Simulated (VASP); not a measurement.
A run of VASP 6.6.1:

Contents of INCAR:

```
SYSTEM = Si
PREC = Accurate ; ENCUT = 450
EDIFF = 1E-7 ; ISMEAR = 0
SIGMA = 0.02 ; LREAL = .False.
LASPH = .True. ; NELM = 120
ALGO = Normal ; ISIF = 2
LWAVE = .False. ; LCHARG = .False.
GGA = PE ; IBRION = 2
NSW = 60 ; EDIFFG = -0.002
GGA_COMPAT = .False. ; NELMIN = 4
```

The input KPOINTS:

```
regular mesh
0
Gamma
  8 8 8
  0 0 0
```

POSCAR

```
Si
1.0
    0.0000000000      2.7625137322      2.7187511385
    2.7625137322      0.0000000000      2.7187511385
    2.7625137322      2.7625137322      0.0000000000
Si
2
Direct
    0.0000000000      0.0000000000      0.0000000000
    0.2500000000      0.2500000000      0.2500000000
```

Potentials or basis: VASP PAW PBE potentials, release 64 (Si).

The run is started by

```bash
$ cat potpaw_PBE.64/Si/POTCAR > POTCAR
$ mpirun -np 1 vasp_std > vasp.out
```

Hardware: 1 thread of Intel Xeon 8481C, on a shared host.

Question: How long does it take, and how much memory?

Answer: It took 14 s on 1 thread of Intel Xeon 8481C (shared host), peak memory 0.15 GiB. Counts: scf iterations 13, k points 59, ion steps 1.
